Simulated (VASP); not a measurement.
# Ge (Fd-3m) in VASP: single point with PBE

Aim: the single point of Ge with PBE.

Everything below comes from runs of VASP 6.6.1. Logs are shortened: lines on timing, memory, paths and dates and some standing lists are left out, and cuts for length are marked.

### Step 1. The cell of the first run

It takes space group Fd-3m (No. 227, cubic). Conventional cell: a = 5.762 Å, b = 5.762 Å, c = 5.762 Å, α = 90.00°, β = 90.00°, γ = 90.00°. Within 3.3 Å of Ge (site symmetry -43m) lie 4 Ge at 2.49 Å.

### Step 2. Single point, PBE

Input file POSCAR:

```
Ge
1.0
    0.0000000000      2.8807770177      2.8807770177
    2.8807770177      0.0000000000      2.8807770177
    2.8807770177      2.8807770177      0.0000000000
Ge
2
Direct
    0.0000000000      0.0000000000      0.0000000000
    0.2500000000      0.2500000000      0.2500000000
```

Input file INCAR.step1:

```
  ALGO = Normal
  EDIFF = 1E-6
  ENCUT = 410
  GGA = PE
  GGA_COMPAT = False
  ISIF = 2
  ISMEAR = 0
  LASPH = True
  LCHARG = True
  LORBIT = 11
  LREAL = False
  LWAVE = False
  NBANDS = 21
  NEDOS = 2001
  NELM = 120
  PREC = Accurate
  SIGMA = 0.1
```

Input file KPOINTS.step1:

```
k-points
0
Gamma
  12 12 12
```

Input file INCAR.step2:

```
  ALGO = Normal
  EDIFF = 1E-6
  ENCUT = 410
  GGA = PE
  GGA_COMPAT = False
  ICHARG = 11
  ISIF = 2
  ISMEAR = -5
  LASPH = True
  LCHARG = False
  LORBIT = 10
  LREAL = False
  LWAVE = False
  NBANDS = 21
  NEDOS = 2001
  NELM = 120
  PREC = Accurate
  SIGMA = 0.1
```

Input file KPOINTS.step2:

```
k-points
0
Gamma
  18 18 18
```

Potentials or basis: VASP PAW PBE potentials, release 64 (Ge_d).

On the command line:

```console
> cat potpaw_PBE.64/Ge_d/POTCAR > POTCAR
> cp INCAR.step1 INCAR
> cp KPOINTS.step1 KPOINTS
> mpirun -np 1 vasp_std > vasp.out
> cp INCAR.step2 INCAR
> cp KPOINTS.step2 KPOINTS
> mpirun -np 1 vasp_std > vasp.out
```

OUTCAR:

```text
EDIFF = 1E-6
   ENCUT = 410
   GGA = PE
   ICHARG = 11
   ISIF = 2
   ISMEAR = -5
   LASPH = True
   LORBIT = 10
   LREAL = False
   NELM = 120
   PREC = Accurate

 ion  position               nearest neighbor table
   1  0.000  0.000  0.000-   2 2.49   2 2.49   2 2.49   2 2.49
   2  0.250  0.250  0.250-   1 2.49   1 2.49   1 2.49   1 2.49

  LATTYP: Found a face centered cubic cell.
 ALAT       =     5.7615540354

  Lattice vectors:

 A1 = (   0.0000000000,   2.8807770177,   2.8807770177)
 A2 = (   2.8807770177,   0.0000000000,   2.8807770177)
 A3 = (   2.8807770177,   2.8807770177,   0.0000000000)

Analysis of symmetry for initial positions (statically):
=====================================================================
 Subroutine PRICEL returns:
 Original cell was already a primitive cell.

 Routine SETGRP: Setting up the symmetry group for a
 face centered cubic supercell.

 Subroutine GETGRP returns: Found 48 space group operations
 (whereof 24 operations were pure point group operations)
 out of a pool of 48 trial point group operations.

The static configuration has the point symmetry T_d .
 The point group associated with its full space group is O_h .

Analysis of symmetry for dynamics (positions and initial velocities):
=====================================================================
 Subroutine PRICEL returns:
 Original cell was already a primitive cell.

 Routine SETGRP: Setting up the symmetry group for a
 face centered cubic supercell.

 Subroutine GETGRP returns: Found 48 space group operations
 (whereof 24 operations were pure point group operations)
 out of a pool of 48 trial point group operations.

The dynamic configuration has the point symmetry T_d .
 The point group associated with its full space group is O_h .

 Subroutine INISYM returns: Found 48 space group operations
 (whereof 24 operations are pure point group operations),
 and found     1 'primitive' translations

----------------------------------------------------------------------------------------

                                     Primitive cell

  volume of cell :      47.8144

  direct lattice vectors                    reciprocal lattice vectors
     0.000000000  2.880777018  2.880777018    -0.173564284  0.173564284  0.173564284
     2.880777018  0.000000000  2.880777018     0.173564284 -0.173564284  0.173564284
     2.880777018  2.880777018  0.000000000     0.173564284  0.173564284 -0.173564284
[... 84 lines left out ...]
   ENCUT  =  410.0 eV  30.13 Ry    5.49 a.u.   6.73  6.73  6.73*2*pi/ulx,y,z
   NELM   =    120;   NELMIN=  2; NELMDL=  0     # of ELM steps
   EDIFF  = 0.1E-05   stopping-criterion for ELM
   LREAL  =      F    real-space projection
   EDIFFG = 0.1E-04   stopping-criterion for IOM
   NSW    =      0    number of steps for IOM
   IBRION =     -1    ionic relax: 0-MD 1-quasi-New 2-CG
   NFREE  =      0    steps in history (QN), initial steepest desc. (CG)
   ISIF   =      2    stress and relaxation
   ISYM   =      2    0-nonsym 1-usesym 2-fastsym
   POTIM  = 0.5000    time-step for ionic-motion
   TEBEG  =    0.0;   TEEND  =   0.0 temperature during run
   PSTRESS=    0.0 pullay stress
   NELECT =      28.0000    total number of electrons
   NUPDOWN=      -1.0000    fix difference up-down
   EMIN   =  10.00;   EMAX   =-10.00  energy-range for DOS
   EFERMI =   0.00;   METHOD = LEGACY
   ISMEAR =    -5;   SIGMA  =   0.10  broadening in eV -4-tet -1-fermi 0-gaus
   EFERMI_NEDOS =   21; number of points for ismear=-14 and -15
   IALGO  =     38    algorithm
   IMIX   =      4    mixing-type and parameters
     AMIX     =   0.40;   BMIX     =  1.00
     AMIX_MAG =   1.60;   BMIX_MAG =  1.00
  volume/ion in A,a.u.               =      23.91       161.33
  Fermi-wavevector in a.u.,A,eV,Ry     =   1.369645  2.588253 25.523524  1.875926
  Thomas-Fermi vector in A             =   2.495501
   LORBIT       =     10    0 simple, 1 ext, 2 COOP (PROOUT), +10 PAW based schemes
   GGA     = PE    functional components
   LHFCALC =     F    Hartree Fock is set to
   AEXX    =    0.0000 exact exchange contribution
   IVDW    =     0    specifies the selected vdW correction
   LEPSILON=     F    determine dielectric tensor
   LRPA    =     F    only Hartree local field effects (RPA)
 non-spin polarized calculation
 Fermi weights with tetrahedron method with Bloechl corrections
  energy-cutoff  :      410.00
  volume of cell :       47.81
 maximum number of plane-waves:       934

 number of electron      27.9999983 magnetization

 Free energy of the ion-electron system (eV)
  ---------------------------------------------------
  ext. energy  EPLUGINS =         0.00000000
  ---------------------------------------------------
  free energy    TOTEN  =        -9.03795517 eV

  energy without entropy =       -9.03795517  energy(sigma->0) =       -9.03795517

 E-fermi :   4.4725     XC(G=0):  -9.6689

 val. band max:        4.4714151558   @ k =   0.0000   0.0000   0.0000
 cond. band min:       4.4714167180   @ k =   0.0000   0.0000   0.0000
 fundamental gap:      0.0000015622
 Fermi energy:         4.4725486414

 k-point     1 :       0.0000    0.0000    0.0000
  band No.  band energies     occupation
      1     -20.2665      2.00000
      2     -20.2665      2.00000
      3     -20.2665      2.00000
      4     -20.2341      2.00000
      5     -20.2341      2.00000
      6     -20.0520      2.00000
[... 565 lines left out ...]
     20      12.4884      0.00000
     21      13.3094      0.00000

 [... further k-points ...]
[... 5 lines left out ...]
  --------------------------------------------------------------------------------------
  -------------------------------------------------------------------------------------
  Total       -0.2023182     -0.2023182     -0.2023182      0.0000000      0.0000000      0.0000000
  in kB       -6.7793278     -6.7793278     -6.7793278      0.0000000      0.0000000      0.0000000
  external PRESSURE =      -6.7793278 kB  Pullay stress =       0.0000000 kB

 VOLUME and BASIS-vectors are now :
 -----------------------------------------------------------------------------
  energy-cutoff  :      410.00
  volume of cell :       47.81
      direct lattice vectors                 reciprocal lattice vectors
     0.000000000  2.880777018  2.880777018    -0.173564284  0.173564284  0.173564284
     2.880777018  0.000000000  2.880777018     0.173564284 -0.173564284  0.173564284
     2.880777018  2.880777018  0.000000000     0.173564284  0.173564284 -0.173564284

 POSITION                                       TOTAL-FORCE (eV/Angst)
 -----------------------------------------------------------------------------------
      0.00000      0.00000      0.00000        -0.000000     -0.000000     -0.000000
      1.44039      1.44039      1.44039         0.000000      0.000000      0.000000
 -----------------------------------------------------------------------------------
    total drift:                                0.000000      0.000000      0.000000

  FREE ENERGIE OF THE ION-ELECTRON SYSTEM (eV)
  ---------------------------------------------------
  free  energy   TOTEN  =        -9.0379551686 eV

  energy  without entropy=       -9.0379551686  energy(sigma->0) =       -9.03795517

 total charge

# of ion       s       p       d       tot
------------------------------------------
    1        1.136   1.209  10.015  12.361
    2        1.136   1.209  10.015  12.361
--------------------------------------------------
tot          2.273   2.417  20.031  24.721
```

OSZICAR.step1:

```text
N       E                     dE             d eps       ncg     rms          rms(c)
DAV:   1     0.175689130117E+03    0.17569E+03   -0.12909E+04  3383   0.315E+03
DAV:   2     0.164567528970E+02   -0.15923E+03   -0.15421E+03  3034   0.561E+02
DAV:   3    -0.830698719340E+01   -0.24764E+02   -0.24621E+02  3499   0.135E+02
DAV:   4    -0.909272550846E+01   -0.78574E+00   -0.78544E+00  3329   0.283E+01
DAV:   5    -0.910554835931E+01   -0.12823E-01   -0.12823E-01  3459   0.397E+00    0.296E+00
DAV:   6    -0.905850195478E+01    0.47046E-01   -0.18412E-02  3689   0.144E+00    0.176E+00
DAV:   7    -0.903371053335E+01    0.24791E-01   -0.40661E-02  3285   0.190E+00    0.142E-01
DAV:   8    -0.903533054282E+01   -0.16200E-02   -0.56818E-03  3349   0.962E-01    0.404E-02
DAV:   9    -0.903549038516E+01   -0.15984E-03   -0.24654E-04  3468   0.220E-01    0.150E-02
DAV:  10    -0.903551863922E+01   -0.28254E-04   -0.47682E-05  3872   0.619E-02    0.563E-03
DAV:  11    -0.903552098810E+01   -0.23489E-05   -0.66262E-06  3792   0.417E-02    0.154E-03
DAV:  12    -0.903552092651E+01    0.61594E-07   -0.42108E-07  2120   0.132E-02
   1 F= -.90355209E+01 E0= -.90352985E+01  d E =-.444794E-03
```

Wall time 1.8 min (1 thread of Intel Xeon 8481C, shared host); peak memory 0.23 GiB.

What came out:

| Quantity | Value |
| --- | --- |
| Valence electrons inside the program's atomic spheres | Ge 12.36 |

Levels at points of the mesh, in eV from the Fermi level:
| k point | band 11 | band 12 | band 13 | band 14 | band 15 | band 16 | band 17 | band 18 |
| --- | --- | --- | --- | --- | --- | --- | --- | --- |
| (0.00, 0.00, 0.00) | -12.37 | -0.45 | 0.00 | 0.00 | 0.00 | 2.53 | 2.53 | 2.53 |
| (0.50, 0.00, 0.00) | -10.41 | -7.36 | -1.32 | -1.32 | 0.03 | 3.72 | 3.72 | 7.10 |
| (0.50, 0.50, 0.00) | -8.69 | -8.69 | -2.89 | -2.89 | 0.82 | 0.82 | 9.07 | 9.07 |
